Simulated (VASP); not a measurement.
# MoP in VASP: single point with PBE

Aim: the single point of MoP with PBE.

Everything below comes from runs of VASP 6.6.1. Logs are shortened: lines on timing, memory, paths and dates and some standing lists are left out, and cuts for length are marked.

## Step 1: The cell of the first run

The cell holds a slab with vacuum, 18 atoms: a = 3.206 Å, b = 7.112 Å, c = 25.388 Å, α = 90.00°, β = 90.00°, γ = 103.03°.

## Step 2: Single point, PBE

Input file INCAR:

```
PREC = Accurate
ENCUT = 400
EDIFF = 1E-6
ISMEAR = 0
SIGMA = 0.1
LREAL = False
LASPH = True
NELM = 120
ALGO = Normal
ISIF = 2
LWAVE = False
LCHARG = False
LDIPOL = True
IDIPOL = 3
DIPOL = 0.5 0.5 0.500
GGA = PE
ISYM = 0
NBANDS = 100
GGA_COMPAT = False
NELMDL = -8
```

Input file KPOINTS:

```
Automatic mesh
0
Gamma
  11 5 1
```

Input file POSCAR:

```
MoP
1.0
    3.2062346803      0.0000000000      0.0000000000
   -1.6031173402      6.9289602446      0.0000000000
    0.0000000000      0.0000000000     25.3879082787
Mo P
9 9
Direct
    0.7901472449      0.5802944899      0.2954162240
    0.5802944899      0.1605889798      0.3455183733
    0.3704417348      0.7408834697      0.3956205225
    0.1605889798      0.3211779595      0.4457226717
    0.9507362247      0.9014724494      0.4958248209
    0.7408834697      0.4817669393      0.5459269701
    0.5310307146      0.0620614292      0.5960291193
    0.3211779595      0.6423559191      0.6461312685
    0.1113252045      0.2226504090      0.6962334178
    0.4218384524      0.8436769049      0.3037665822
    0.2119856974      0.4239713948      0.3538687315
    0.0021329423      0.0042658846      0.4039708807
    0.7922801873      0.5845603745      0.4540730299
    0.5824274322      0.1648548644      0.5041751791
    0.3725746771      0.7451493543      0.5542773283
    0.1627219221      0.3254438442      0.6043794775
    0.9528691670      0.9057383341      0.6544816267
    0.7430164120      0.4860328240      0.7045837760
```

Potentials or basis: VASP PAW PBE potentials, release 64 (Mo_sv, P).

On the command line:

```bash
$ cat potpaw_PBE.64/Mo_sv/POTCAR potpaw_PBE.64/P/POTCAR > POTCAR
$ mpirun -np 1 vasp_std > vasp.out
```

OUTCAR:

```text
PREC = Accurate
   ENCUT = 400
   EDIFF = 1E-6
   ISMEAR = 0
   LREAL = False
   LASPH = True
   NELM = 120
   ISIF = 2
   GGA = PE
   ISYM = 0
   NELMDL = -8

 ion  position               nearest neighbor table
   1  0.790  0.580  0.295-  10 2.44  10 2.44  11 2.44  11 2.44   2 3.17   3 3.21   3 3.21
   2  0.580  0.161  0.346-  12 2.44  12 2.44  11 2.44  11 2.44  10 2.44   3 3.17   1 3.17   4 3.21
                             4 3.21
   3  0.370  0.741  0.396-  12 2.44  12 2.44  13 2.44  11 2.44  13 2.44  10 2.44   2 3.17   4 3.17
                             5 3.21   5 3.21   1 3.21   1 3.21
   4  0.161  0.321  0.446-  14 2.44  11 2.44  14 2.44  12 2.44  13 2.44  13 2.44   5 3.17   3 3.17
                             2 3.21   2 3.21   6 3.21   6 3.21
   5  0.951  0.901  0.496-  12 2.44  15 2.44  15 2.44  13 2.44  14 2.44  14 2.44   4 3.17   6 3.17
                             3 3.21   3 3.21   7 3.21   7 3.21
   6  0.741  0.482  0.546-  13 2.44  16 2.44  16 2.44  14 2.44  15 2.44  15 2.44   7 3.17   5 3.17
                             8 3.21   4 3.21   4 3.21   8 3.21
   7  0.531  0.062  0.596-  14 2.44  17 2.44  17 2.44  15 2.44  16 2.44  16 2.44   8 3.17   6 3.17
                             5 3.21   5 3.21   9 3.21   9 3.21
   8  0.321  0.642  0.646-  15 2.44  16 2.44  17 2.44  17 2.44  18 2.44  18 2.44   7 3.17   9 3.17
                             6 3.21   6 3.21
   9  0.111  0.223  0.696-  18 2.44  18 2.44  17 2.44  16 2.44   8 3.17   7 3.21   7 3.21
  10  0.422  0.844  0.304-   1 2.44   1 2.44   2 2.44   3 2.44
  11  0.212  0.424  0.354-   4 2.44   3 2.44   2 2.44   2 2.44   1 2.44   1 2.44
  12  0.002  0.004  0.404-   5 2.44   3 2.44   3 2.44   4 2.44   2 2.44   2 2.44
  13  0.792  0.585  0.454-   6 2.44   3 2.44   5 2.44   4 2.44   4 2.44   3 2.44
  14  0.582  0.165  0.504-   7 2.44   4 2.44   4 2.44   6 2.44   5 2.44   5 2.44
  15  0.373  0.745  0.554-   8 2.44   5 2.44   5 2.44   7 2.44   6 2.44   6 2.44
  16  0.163  0.325  0.604-   6 2.44   6 2.44   8 2.44   7 2.44   7 2.44   9 2.44
  17  0.953  0.906  0.654-   7 2.44   7 2.44   8 2.44   8 2.44   9 2.44
  18  0.743  0.486  0.705-   9 2.44   9 2.44   8 2.44   8 2.44

IMPORTANT INFORMATION: All symmetrisations will be switched off!
NOSYMM: (Re-)initialisation of all symmetry stuff for point group C_1.

----------------------------------------------------------------------------------------

                                     Primitive cell

  volume of cell :     564.0145

  direct lattice vectors                    reciprocal lattice vectors
     3.206234680  0.000000000  0.000000000     0.311892328  0.072160899  0.000000000
    -1.603117340  6.928960245  0.000000000     0.000000000  0.144321798  0.000000000
     0.000000000  0.000000000 25.387908279     0.000000000  0.000000000  0.039388830

  length of vectors
     3.206234680  7.111995169 25.387908279     0.320131254  0.144321798  0.039388830

  position of ions in fractional coordinates (direct lattice)
     0.790147245  0.580294490  0.295416224
     0.580294490  0.160588980  0.345518373
     0.370441735  0.740883470  0.395620523
     0.160588980  0.321177959  0.445722672
     0.950736225  0.901472449  0.495824821
     0.740883470  0.481766939  0.545926970
[... 10 lines left out ...]
     0.952869167  0.905738334  0.654481627
     0.743016412  0.486032824  0.704583776

  ion indices of the primitive-cell ions
   primitive index   ion index
                 1           1
                 2           2
                 3           3
                 4           4
                 5           5
                 6           6
[... 10 lines left out ...]
                17          17
                18          18

----------------------------------------------------------------------------------------

 KPOINTS: Automatic mesh

Automatic generation of k-mesh.
 Grid dimensions read from file:
 generate k-points for:   11    5    1

 Generating k-lattice:

  Cartesian coordinates                     Fractional coordinates (reciprocal lattice)
     0.028353848  0.006560082  0.000000000     0.090909091 -0.000000000  0.000000000
     0.000000000  0.028864360  0.000000000     0.000000000  0.200000000  0.000000000
     0.000000000  0.000000000  0.039388830     0.000000000  0.000000000  1.000000000

  Length of vectors
     0.029102841  0.028864360  0.039388830

  Shift w.r.t. Gamma in fractional coordinates (k-lattice)
     0.000000000  0.000000000  0.000000000

 -----------------------------------------------------------------------------
|                                                                             |
|           W    W    AA    RRRRR   N    N  II  N    N   GGGG   !!!           |
|           W    W   A  A   R    R  NN   N  II  NN   N  G    G  !!!           |
|           W    W  A    A  R    R  N N  N  II  N N  N  G       !!!           |
|           W WW W  AAAAAA  RRRRR   N  N N  II  N  N N  G  GGG   !            |
|           WW  WW  A    A  R   R   N   NN  II  N   NN  G    G                |
|           W    W  A    A  R    R  N    N  II  N    N   GGGG   !!!           |
|                                                                             |
|     Your reciprocal lattice and k-lattice belong to different lattice       |
|     classes:                                                                |
|                                                                             |
|        The reciprocal lattice is base centered orthorhombic,                |
|        whereas your k-lattice is simple monoclinic.                         |
|                                                                             |
|     Results are often still useful ...                                      |
|                                                                             |
 -----------------------------------------------------------------------------

 WARNING: IBZKPT: internal override: KBLOWUP is changed to .FALSE.
      ... skipping the blow-up phase ...

 Subroutine IBZKPT returns following result:
 ===========================================

 Found     28 irreducible k-points:

 Following reciprocal coordinates:
            Coordinates               Weight
  0.000000  0.000000  0.000000      1.000000
  0.090909  0.000000  0.000000      2.000000
  0.181818 -0.000000  0.000000      2.000000
  0.272727  0.000000  0.000000      2.000000
  0.363636  0.000000  0.000000      2.000000
  0.454545  0.000000  0.000000      2.000000
[... 16 lines left out ...]
  0.454545  0.400000  0.000000      2.000000
 -0.454545  0.400000  0.000000      2.000000
 [... further k-points ...]
   k-points           NKPTS =     28   k-points in BZ     NKDIM =     28   number of bands    NBANDS=    100
   number of dos      NEDOS =    301   number of ions     NIONS =     18
   total plane-waves  NPLWV = 193536
   dimension x,y,z NGX =    24 NGY =   48 NGZ =  168
   dimension x,y,z NGXF=    48 NGYF=   96 NGZF=  336
   ions per type =               9   9
   NGX,Y,Z   is equivalent  to a cutoff of  12.44, 11.22, 11.00 a.u.
   NGXF,Y,Z  is equivalent  to a cutoff of  24.89, 22.44, 22.00 a.u.
 SYSTEM =  unknown system
   PREC   = accura    normal or accurate (medium, high low for compatibility)
   ISTART =      0    job   : 0-new  1-cont  2-samecut
   ICHARG =      2    charge: 1-file 2-atom 10-const
   ISPIN  =      1    spin polarized calculation?
   LNONCOLLINEAR =      F non collinear calculations
   LSORBIT =      F    spin-orbit coupling
   LASPH  =      T    aspherical Exc in radial PAW
   ENCUT  =  400.0 eV  29.40 Ry    5.42 a.u.   5.23 11.60 41.40*2*pi/ulx,y,z
   NELM   =    120;   NELMIN=  2; NELMDL= -8     # of ELM steps
   EDIFF  = 0.1E-05   stopping-criterion for ELM
   LREAL  =      F    real-space projection
   EDIFFG = 0.1E-04   stopping-criterion for IOM
   NSW    =      0    number of steps for IOM
   IBRION =     -1    ionic relax: 0-MD 1-quasi-New 2-CG
   NFREE  =      0    steps in history (QN), initial steepest desc. (CG)
   ISIF   =      2    stress and relaxation
   ISYM   =      0    0-nonsym 1-usesym 2-fastsym
   POTIM  = 0.5000    time-step for ionic-motion
   TEBEG  =    0.0;   TEEND  =   0.0 temperature during run
   PSTRESS=    0.0 pullay stress
   NELECT =     171.0000    total number of electrons
   NUPDOWN=      -1.0000    fix difference up-down
   EMIN   =  10.00;   EMAX   =-10.00  energy-range for DOS
   EFERMI =   0.00;   METHOD = LEGACY
   ISMEAR =     0;   SIGMA  =   0.10  broadening in eV -4-tet -1-fermi 0-gaus
   EFERMI_NEDOS =   21; number of points for ismear=-14 and -15
   IALGO  =     38    algorithm
   IMIX   =      4    mixing-type and parameters
     AMIX     =   0.40;   BMIX     =  1.00
     AMIX_MAG =   1.60;   BMIX_MAG =  1.00
  volume/ion in A,a.u.               =      31.33       211.45
  Fermi-wavevector in a.u.,A,eV,Ry     =   1.099791  2.078303 16.456790  1.209540
  Thomas-Fermi vector in A             =   2.236191
   LORBIT       =      0    0 simple, 1 ext, 2 COOP (PROOUT), +10 PAW based schemes
   GGA     = PE    functional components
   LHFCALC =     F    Hartree Fock is set to
   AEXX    =    0.0000 exact exchange contribution
   IVDW    =     0    specifies the selected vdW correction
   LEPSILON=     F    determine dielectric tensor
   LRPA    =     F    only Hartree local field effects (RPA)
 non-spin polarized calculation
 Gauss-broadening in eV      SIGMA  =   0.10
  energy-cutoff  :      400.00
  volume of cell :      564.01
 maximum number of plane-waves:     10277
 NGX is ok and might be reduce to    24

 dipolmoment           0.000000      0.000000     -0.042875 electrons x Angstroem

 number of electron     171.0000012 magnetization

 dipolmoment           0.000000      0.000000      0.017036 electrons x Angstroem

 Free energy of the ion-electron system (eV)
  ---------------------------------------------------
  ext. energy  EPLUGINS =         0.00000000
  ---------------------------------------------------
  free energy    TOTEN  =      -152.45880683 eV

  energy without entropy =     -152.38751599  energy(sigma->0) =     -152.42316141

 E-fermi :   3.1075     XC(G=0):  -6.5597

 val. band max:        3.1012503620   @ k =   0.1818   0.4000   0.0000
 cond. band min:       3.1076918992   @ k =   0.0909   0.4000   0.0000
 fundamental gap:      0.0064415372
 Fermi energy:         3.1075225420

 k-point     1 :       0.0000    0.0000    0.0000
  band No.  band energies     occupation
      1     -58.0763      2.00000
      2     -58.0568      2.00000
      3     -58.0241      2.00000
      4     -57.9827      2.00000
      5     -57.9722      2.00000
      6     -57.9631      2.00000
[... 89 lines left out ...]
     96       4.4923      0.00000
     97       4.6200      0.00000

 k-point     2 :       0.0909    0.0000    0.0000
  band No.  band energies     occupation
      1     -58.0746      2.00000
      2     -58.0557      2.00000
      3     -58.0226      2.00000
      4     -57.9811      2.00000
      5     -57.9709      2.00000
      6     -57.9620      2.00000
[... 2189 lines left out ...]
     96       4.9915      0.00000
     97       5.0117      0.00000

 k-point    24 :      -0.4545    0.4000    0.0000
  band No.  band energies     occupation
      1     -58.0529      2.00000
      2     -58.0448      2.00000
      3     -58.0057      2.00000
      4     -57.9611      2.00000
      5     -57.9572      2.00000
      6     -57.9505      2.00000
[... 89 lines left out ...]
     96       4.9429      0.00000
     97       4.9877      0.00000

 [... further k-points ...]

 [bands above 97 left out]

------------------------ aborting loop because EDIFF is reached ----------------------------------------

 vacuum level on the upper side and lower side of the slab       (xc-potential included)        -0.058        -0.189

  FORCE on cell =-STRESS in cart. coord.  units (eV):
  Direction    XX          YY          ZZ          XY          YZ          ZX
  --------------------------------------------------------------------------------------
  -------------------------------------------------------------------------------------
  Total        0.3109469     -0.6465407      0.9266895     -0.0004508     -1.2731179     -0.0210489
  in kB        0.8832964     -1.8366065      2.6324159     -0.0012804     -3.6165038     -0.0597930
  external PRESSURE =       0.5597020 kB  Pullay stress =       0.0000000 kB

 VOLUME and BASIS-vectors are now :
 -----------------------------------------------------------------------------
  energy-cutoff  :      400.00
  volume of cell :      564.01
      direct lattice vectors                 reciprocal lattice vectors
     3.206234680  0.000000000  0.000000000     0.311892328  0.072160899  0.000000000
    -1.603117340  6.928960245  0.000000000     0.000000000  0.144321798  0.000000000
     0.000000000  0.000000000 25.387908279     0.000000000  0.000000000  0.039388830

 POSITION                                       TOTAL-FORCE (eV/Angst)
 -----------------------------------------------------------------------------------
      1.60312      4.02084      7.50000        -0.003771      0.547268      1.618103
      1.60312      1.11271      8.77199        -0.000614      0.006496      1.000747
     -0.00000      5.13355     10.04398         0.001323     -0.303814     -0.131912
      0.00000      2.22543     11.31597        -0.002514     -0.034293     -0.125071
      1.60312      6.24627     12.58796        -0.002840     -0.032942     -0.128544
      1.60312      3.33814     13.85994        -0.002330      0.102392      0.170705
[... 10 lines left out ...]
      1.60312      6.27582     16.61592        -0.000877      0.659275      1.386206
      1.60312      3.36770     17.88791        -0.001941     -1.328447      0.749101
 -----------------------------------------------------------------------------------
    total drift:                               -0.000106     -0.000645     -0.000063

  FREE ENERGIE OF THE ION-ELECTRON SYSTEM (eV)
  ---------------------------------------------------
  free  energy   TOTEN  =      -152.4588068268 eV

  energy  without entropy=     -152.3875159904  energy(sigma->0) =     -152.42316141

 vacuum level on the upper side and lower side of the slab         7.314         7.178
```

Wall time 1.6 h (1 thread of Oxide Virtual Turin-like, shared host); peak memory 0.91 GiB.

What came out:

- Free energy: -152.4588 eV
- Largest force: 2.114 eV/Å
- Band gap on the k mesh: zero (an odd number of electrons rules out a gap without spin polarisation)

Forces on the atoms (eV/Å):
```
Mo  -0.004  0.547  1.618
Mo  -0.001  0.006  1.001
Mo   0.001 -0.304 -0.132
Mo  -0.003 -0.034 -0.125
Mo  -0.003 -0.033 -0.129
Mo  -0.002  0.102  0.171
Mo   0.005  0.012 -0.186
Mo  -0.003 -0.291 -0.461
Mo   0.002  1.006 -1.859
P    0.006 -0.176 -1.128
P    0.002 -0.257 -1.561
P   -0.001  0.190 -0.543
P    0.000  0.038 -0.042
P    0.000 -0.038  0.120
P    0.002  0.070  0.134
P    0.000 -0.170  0.986
P   -0.001  0.659  1.386
P   -0.002 -1.328  0.749
```

Levels at points of the mesh, in eV from the Fermi level:
| k point | band 83 | band 84 | band 85 | band 86 | band 87 | band 88 | band 89 | band 90 |
| --- | --- | --- | --- | --- | --- | --- | --- | --- |
| (0.00, 0.00, 0.00) | -0.77 | -0.50 | -0.14 | 0.01 | 0.10 | 0.19 | 0.36 | 0.42 |

Caveat: an odd number of electrons without spin polarisation forces a metal; a magnetic or distorted state may lie lower.
